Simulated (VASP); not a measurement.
# Ti5SiMo (P6/mmm) in VASP: a series of runs

The runs below take Ti5SiMo through single point, with PBE.

Program: VASP 6.6.1. These are calculated values, not measurements. Logs are shortened: lines on timing, memory, paths and dates and some standing lists are left out, and cuts for length are marked.

## Step 1: The cell of the first run

It takes space group P6/mmm (No. 191, hexagonal). The conventional cell has a = 5.397 Å, b = 5.397 Å, c = 4.844 Å, α = 90.00°, β = 90.00°, γ = 120.00°. Within 3.7 Å of Ti (site symmetry mmm) lie 8 Ti at 2.70 to 2.88 Å and 2 Mo at 2.70 Å and 4 Si at 3.63 Å. Ti (site symmetry -6m2) has 9 Ti at 2.88 to 3.12 Å and 3 Si at 3.12 Å and 6 Mo at 3.95 Å within 4.0 Å. Si (site symmetry 6/mmm) has 2 Mo at 2.42 Å and 6 Ti at 3.12 Å within 3.2 Å. Within 3.2 Å of Mo (site symmetry 6/mmm) lie 2 Si at 2.42 Å and 6 Ti at 2.70 Å.

The cell was generated, and may not be a known phase.

## Step 2: Single point, PBE

Contents of INCAR:

```
SYSTEM = Ti5SiMo
PREC     = Accurate       ! precision mode
ENCUT    = 500            ! plane-wave cutoff, eV
EDIFF    = 1E-6           ! SCF threshold, eV
ISMEAR   = 0              ! smearing method
SIGMA    = 0.2            ! smearing width, eV
LREAL    = .False.        ! projectors in reciprocal space
LASPH    = .True.         ! aspherical terms in the spheres
NELM     = 120            ! most SCF steps
ALGO     = Normal         ! electronic algorithm
ISIF     = 2              ! what is computed and relaxed
LWAVE    = .False.        ! write WAVECAR
LCHARG   = .False.        ! write CHGCAR
GGA      = PE             ! functional
NBANDS   = 48             ! bands
GGA_COMPAT= .False.
```

Contents of KPOINTS:

```
Automatic mesh
0
Gamma
  4 4 3
  0 0 0
```

Contents of POSCAR:

```
Ti5SiMo
1.0
    5.3970088212     -0.0000000035      0.0000000000
   -2.6985044076      4.6739467453      0.0000000000
    0.0000000000      0.0000000000      4.8438728045
Ti Si Mo
5 1 1
Direct
    0.5000000000      0.0000000000      0.0000000000
    0.0000000000      0.5000000000      0.0000000000
    0.5000000000      0.5000000000      0.0000000000
    0.3333333333      0.6666666667      0.5000000000
    0.6666666667      0.3333333333      0.5000000000
    0.0000000000      0.0000000000      0.5000000000
    0.0000000000      0.0000000000      0.0000000000
```

Potentials or basis: VASP PAW PBE potentials, release 64 (Ti_sv, Si, Mo_sv).

Run with:

```bash
$ cat potpaw_PBE.64/Ti_sv/POTCAR potpaw_PBE.64/Si/POTCAR potpaw_PBE.64/Mo_sv/POTCAR > POTCAR
$ mpirun -np 1 vasp_std > vasp.out
```

OUTCAR:

```text
SYSTEM = Ti5SiMo
   PREC = Accurate
   ENCUT = 500
   EDIFF = 1E-6
   ISMEAR = 0
   LREAL = .False.
   LASPH = .True.
   NELM = 120
   ISIF = 2
   GGA = PE

 ion  position               nearest neighbor table
   1  0.500  0.000  0.000-   2 2.70   2 2.70   3 2.70   3 2.70   7 2.70   7 2.70   5 2.88   5 2.88
                             4 2.88   4 2.88
   2  0.000  0.500  0.000-   1 2.70   1 2.70   7 2.70   7 2.70   3 2.70   3 2.70   5 2.88   5 2.88
                             4 2.88   4 2.88
   3  0.500  0.500  0.000-   7 2.70   7 2.70   1 2.70   1 2.70   2 2.70   2 2.70   5 2.88   5 2.88
                             4 2.88   4 2.88
   4  0.333  0.667  0.500-   1 2.88   1 2.88   2 2.88   2 2.88   3 2.88   3 2.88
   5  0.667  0.333  0.500-   1 2.88   1 2.88   2 2.88   2 2.88   3 2.88   3 2.88
   6  0.000  0.000  0.500-   7 2.42   7 2.42
   7  0.000  0.000  0.000-   6 2.42   6 2.42   3 2.70   3 2.70   2 2.70   2 2.70   1 2.70   1 2.70

  LATTYP: Found a hexagonal cell.
 ALAT       =     5.3970088212
 C/A-ratio  =     0.8975106332

  Lattice vectors:

 A1 = (   5.3970088212,  -0.0000000035,   0.0000000000)
 A2 = (  -2.6985044076,   4.6739467453,   0.0000000000)
 A3 = (   0.0000000000,   0.0000000000,   4.8438728045)

Analysis of symmetry for initial positions (statically):
=====================================================================
 Subroutine PRICEL returns:
 Original cell was already a primitive cell.

 Routine SETGRP: Setting up the symmetry group for a
 hexagonal supercell.

 Subroutine GETGRP returns: Found 24 space group operations
 (whereof 24 operations were pure point group operations)
 out of a pool of 24 trial point group operations.

The static configuration has the point symmetry D_6h.

Analysis of symmetry for dynamics (positions and initial velocities):
=====================================================================
 Subroutine PRICEL returns:
 Original cell was already a primitive cell.

 Routine SETGRP: Setting up the symmetry group for a
 hexagonal supercell.

 Subroutine GETGRP returns: Found 24 space group operations
 (whereof 24 operations were pure point group operations)
 out of a pool of 24 trial point group operations.

The dynamic configuration has the point symmetry D_6h.

 Subroutine INISYM returns: Found 24 space group operations
 (whereof 24 operations are pure point group operations),
 and found     1 'primitive' translations

----------------------------------------------------------------------------------------

                                     Primitive cell

  volume of cell :     122.1883

  direct lattice vectors                    reciprocal lattice vectors
     5.397008821 -0.000000003  0.000000000     0.185287820  0.106975973  0.000000000
    -2.698504408  4.673946745  0.000000000     0.000000000  0.213951946  0.000000000
     0.000000000  0.000000000  4.843872805     0.000000000  0.000000000  0.206446379

  length of vectors
     5.397008821  5.397008821  4.843872805     0.213951946  0.213951946  0.206446379

  position of ions in fractional coordinates (direct lattice)
     0.500000000  0.000000000  0.000000000
     1.000000000  0.500000000  0.000000000
     0.500000000  0.500000000  0.000000000
     0.333333333  0.666666667  0.500000000
     0.666666667  0.333333333  0.500000000
     0.000000000  0.000000000  0.500000000
     0.000000000  0.000000000  0.000000000

  ion indices of the primitive-cell ions
   primitive index   ion index
                 1           1
                 2           2
                 3           3
                 4           4
                 5           5
                 6           6
                 7           7

----------------------------------------------------------------------------------------

 KPOINTS: Automatic mesh

Automatic generation of k-mesh.
 Grid dimensions read from file:
 generate k-points for:    4    4    3

 Generating k-lattice:

  Cartesian coordinates                     Fractional coordinates (reciprocal lattice)
     0.046321955  0.026743993  0.000000000     0.250000000 -0.000000000  0.000000000
     0.000000000  0.053487986  0.000000000     0.000000000  0.250000000  0.000000000
     0.000000000  0.000000000  0.068815460     0.000000000  0.000000000  0.333333333

  Length of vectors
     0.053487986  0.053487986  0.068815460

  Shift w.r.t. Gamma in fractional coordinates (k-lattice)
     0.000000000  0.000000000  0.000000000

 Subroutine IBZKPT returns following result:
 ===========================================

 Found      8 irreducible k-points:

 Following reciprocal coordinates:
            Coordinates               Weight
  0.000000  0.000000  0.000000      1.000000
  0.250000  0.000000  0.000000      6.000000
  0.500000  0.000000  0.000000      3.000000
  0.250000  0.250000  0.000000      6.000000
  0.000000  0.000000  0.333333      2.000000
  0.250000  0.000000  0.333333     12.000000
  0.500000  0.000000  0.333333      6.000000
  0.250000  0.250000  0.333333     12.000000
   k-points           NKPTS =      8   k-points in BZ     NKDIM =      8   number of bands    NBANDS=     48
   number of dos      NEDOS =    301   number of ions     NIONS =      7
   total plane-waves  NPLWV =  57600
   dimension x,y,z NGX =    40 NGY =   40 NGZ =   36
   dimension x,y,z NGXF=    80 NGYF=   80 NGZF=   72
   ions per type =               5   1   1
   NGX,Y,Z   is equivalent  to a cutoff of  12.32, 12.32, 12.36 a.u.
   NGXF,Y,Z  is equivalent  to a cutoff of  24.64, 24.64, 24.71 a.u.
 SYSTEM =  Ti5SiMo
   PREC   = accura    normal or accurate (medium, high low for compatibility)
   ISTART =      0    job   : 0-new  1-cont  2-samecut
   ICHARG =      2    charge: 1-file 2-atom 10-const
   ISPIN  =      1    spin polarized calculation?
   LNONCOLLINEAR =      F non collinear calculations
   LSORBIT =      F    spin-orbit coupling
   LASPH  =      T    aspherical Exc in radial PAW
   ENCUT  =  500.0 eV  36.75 Ry    6.06 a.u.   9.84  9.84  8.83*2*pi/ulx,y,z
   NELM   =    120;   NELMIN=  2; NELMDL= -5     # of ELM steps
   EDIFF  = 0.1E-05   stopping-criterion for ELM
   LREAL  =      F    real-space projection
   EDIFFG = 0.1E-04   stopping-criterion for IOM
   NSW    =      0    number of steps for IOM
   IBRION =     -1    ionic relax: 0-MD 1-quasi-New 2-CG
   NFREE  =      0    steps in history (QN), initial steepest desc. (CG)
   ISIF   =      2    stress and relaxation
   ISYM   =      2    0-nonsym 1-usesym 2-fastsym
   POTIM  = 0.5000    time-step for ionic-motion
   TEBEG  =    0.0;   TEEND  =   0.0 temperature during run
   PSTRESS=    0.0 pullay stress
   NELECT =      78.0000    total number of electrons
   NUPDOWN=      -1.0000    fix difference up-down
   EMIN   =  10.00;   EMAX   =-10.00  energy-range for DOS
   EFERMI =   0.00;   METHOD = LEGACY
   ISMEAR =     0;   SIGMA  =   0.20  broadening in eV -4-tet -1-fermi 0-gaus
   EFERMI_NEDOS =   21; number of points for ismear=-14 and -15
   IALGO  =     38    algorithm
   IMIX   =      4    mixing-type and parameters
     AMIX     =   0.40;   BMIX     =  1.00
     AMIX_MAG =   1.60;   BMIX_MAG =  1.00
  volume/ion in A,a.u.               =      17.46       117.80
  Fermi-wavevector in a.u.,A,eV,Ry     =   1.409602  2.663761 27.034472  1.986978
  Thomas-Fermi vector in A             =   2.531641
   LORBIT       =      0    0 simple, 1 ext, 2 COOP (PROOUT), +10 PAW based schemes
   GGA     = PE    functional components
   LHFCALC =     F    Hartree Fock is set to
   AEXX    =    0.0000 exact exchange contribution
   IVDW    =     0    specifies the selected vdW correction
   LEPSILON=     F    determine dielectric tensor
   LRPA    =     F    only Hartree local field effects (RPA)
 non-spin polarized calculation
 Gauss-broadening in eV      SIGMA  =   0.20
  energy-cutoff  :      500.00
  volume of cell :      122.19
 maximum number of plane-waves:      3137
 NGX is ok and might be reduce to    40

 number of electron      77.9999993 magnetization

 Free energy of the ion-electron system (eV)
  ---------------------------------------------------
  ext. energy  EPLUGINS =         0.00000000
  ---------------------------------------------------
  free energy    TOTEN  =       -53.52168646 eV

  energy without entropy =      -53.31408956  energy(sigma->0) =      -53.41788801

 E-fermi :   8.4290     XC(G=0): -11.4370

 val. band max:        8.3628271810   @ k =   0.2500   0.2500   0.0000
 cond. band min:       8.4510330270   @ k =   0.2500   0.2500   0.0000
 fundamental gap:      0.0882058460
 Fermi energy:         8.4289657785

 k-point     1 :       0.0000    0.0000    0.0000
  band No.  band energies     occupation
      1     -51.9057      2.00000
      2     -48.4187      2.00000
      3     -48.3846      2.00000
      4     -48.0445      2.00000
      5     -47.9125      2.00000
      6     -47.9125      2.00000
[... 40 lines left out ...]
     47      10.8040      0.00000
     48      10.8040      0.00000

 k-point     2 :       0.2500    0.0000    0.0000
  band No.  band energies     occupation
      1     -51.9052      2.00000
      2     -48.4142      2.00000
      3     -48.3887      2.00000
      4     -48.0290      2.00000
      5     -47.9300      2.00000
      6     -47.9126      2.00000
[... 40 lines left out ...]
     47      10.5055      0.00000
     48      10.6168      0.00000

 k-point     3 :       0.5000    0.0000    0.0000
  band No.  band energies     occupation
      1     -51.9047      2.00000
      2     -48.4069      2.00000
      3     -48.3955      2.00000
      4     -48.0037      2.00000
      5     -47.9574      2.00000
      6     -47.9127      2.00000
[... 244 lines left out ...]
     47       9.9508      0.00000
     48      10.1176      0.00000

 k-point     8 :       0.2500    0.2500    0.3333
  band No.  band energies     occupation
      1     -51.9045      2.00000
      2     -48.4032      2.00000
      3     -48.3938      2.00000
      4     -48.0071      2.00000
      5     -47.9604      2.00000
      6     -47.9121      2.00000
[... 40 lines left out ...]
     47       9.9637      0.00000
     48      10.0756      0.00000

------------------------ aborting loop because EDIFF is reached ----------------------------------------

  FORCE on cell =-STRESS in cart. coord.  units (eV):
  Direction    XX          YY          ZZ          XY          YZ          ZX
  --------------------------------------------------------------------------------------
  -------------------------------------------------------------------------------------
  Total       -0.1079095     -0.1079095     -0.0930704      0.0000000      0.0000000      0.0000000
  in kB       -1.4149490     -1.4149490     -1.2203731      0.0000000      0.0000000      0.0000000
  external PRESSURE =      -1.3500903 kB  Pullay stress =       0.0000000 kB

 VOLUME and BASIS-vectors are now :
 -----------------------------------------------------------------------------
  energy-cutoff  :      500.00
  volume of cell :      122.19
      direct lattice vectors                 reciprocal lattice vectors
     5.397008821 -0.000000003  0.000000000     0.185287820  0.106975973  0.000000000
    -2.698504408  4.673946745  0.000000000     0.000000000  0.213951946  0.000000000
     0.000000000  0.000000000  4.843872805     0.000000000  0.000000000  0.206446379

 POSITION                                       TOTAL-FORCE (eV/Angst)
 -----------------------------------------------------------------------------------
      2.69850     -0.00000      0.00000        -0.000000      0.000000      0.000000
     -1.34925      2.33697      0.00000        -0.000000      0.000000      0.000000
      1.34925      2.33697      0.00000        -0.000000      0.000000      0.000000
      0.00000      3.11596      2.42194        -0.000000     -0.000000      0.000000
      2.69850      1.55798      2.42194         0.000000      0.000000      0.000000
      0.00000      0.00000      2.42194        -0.000000      0.000000      0.000000
      0.00000      0.00000      0.00000        -0.000000      0.000000      0.000000
 -----------------------------------------------------------------------------------
    total drift:                               -0.000000      0.000000     -0.000000

  FREE ENERGIE OF THE ION-ELECTRON SYSTEM (eV)
  ---------------------------------------------------
  free  energy   TOTEN  =       -53.5216864574 eV

  energy  without entropy=      -53.3140895563  energy(sigma->0) =      -53.41788801
```

Wall time 43 s (1 thread of Intel Xeon 8481C, shared host); peak memory 0.24 GiB.

Results:

| Item | Value |
| --- | --- |
| Free energy | -53.5217 eV |
| Pressure | -0.1 GPa |
| Band gap on the k mesh | zero (bands 39 and 40 overlap by 0.37 eV) |

Levels at points of the mesh, in eV from the Fermi level:
| k point | band 35 | band 36 | band 37 | band 38 | band 39 | band 40 | band 41 | band 42 | band 43 | band 44 |
| --- | --- | --- | --- | --- | --- | --- | --- | --- | --- | --- |
| (0.00, 0.00, 0.00) | -1.21 | -1.10 | -0.64 | -0.64 | -0.24 | 0.23 | 0.23 | 0.94 | 0.94 | 0.99 |
| (0.50, 0.00, 0.00) | -0.80 | -0.70 | -0.65 | -0.61 | -0.60 | 0.27 | 0.29 | 0.58 | 0.86 | 1.25 |

Caveat: the k points lie up to 0.43 Å⁻¹ apart.

## Step 3: Single point, PBE

This run uses another cell than the first one, of 16.63 Å³/atom.

Contents of INCAR:

```
PREC = Accurate
ENCUT = 500
EDIFF = 1E-6
ISMEAR = 0
SIGMA = 0.2
LREAL = F
LASPH = T
NELM = 120
ALGO = Normal
ISIF = 2
LWAVE = F
LCHARG = F
GGA = PE
NBANDS = 48
GGA_COMPAT = F
```

Contents of KPOINTS:

```
regular mesh
0
Gamma
  5 5 2
```

Contents of POSCAR:

```
Ti5SiMo
1.0
    5.2612966440      0.0000000000      0.0000000000
   -2.6306483220      4.5564165506      0.0000000000
    0.0000000000      0.0000000000      4.8552451612
Ti Si Mo
5 1 1
Direct
    0.5000000000      0.0000000000      0.0000000000
    0.0000000000      0.5000000000      0.0000000000
    0.5000000000      0.5000000000      0.0000000000
    0.3333333333      0.6666666667      0.5000000000
    0.6666666667      0.3333333333      0.5000000000
    0.0000000000      0.0000000000      0.0000000000
    0.0000000000      0.0000000000      0.5000000000
```

Potentials or basis: VASP PAW PBE potentials, release 64 (Ti_sv, Si, Mo_sv).

Run with:

```bash
$ cat potpaw_PBE.64/Ti_sv/POTCAR potpaw_PBE.64/Si/POTCAR potpaw_PBE.64/Mo_sv/POTCAR > POTCAR
$ mpirun -np 1 vasp_std > vasp.out
```

Run time: 94 s. Hardware: 1 thread of Intel Xeon 8481C, shared host; peak memory 0.25 GiB.

Results (log left out):

| Property | Result |
| --- | --- |
| Free energy | -55.3613 eV |
| Pressure | -0.5 GPa |
| Band gap on the k mesh | zero (bands 39 and 40 overlap by 0.22 eV) |

Stress tensor (GPa, compression positive):
```
-0.49  0.00  0.00
 0.00 -0.49  0.00
 0.00  0.00 -0.60
```

Levels at points of the mesh, in eV from the Fermi level:
```csv
k point,band 36,band 37,band 38,band 39,band 40,band 41,band 42,band 43
"(0.00, 0.00, 0.00)",-0.61,-0.61,0.01,0.10,0.33,0.33,0.73,0.73
"(0.00, 0.00, 0.50)",-0.81,-0.81,-0.09,-0.09,0.11,0.55,0.86,0.86
```

Caveat: the k points lie up to 0.65 Å⁻¹ apart.

The gap in the log of VASP goes by the Fermi energy; the results here count the filled bands.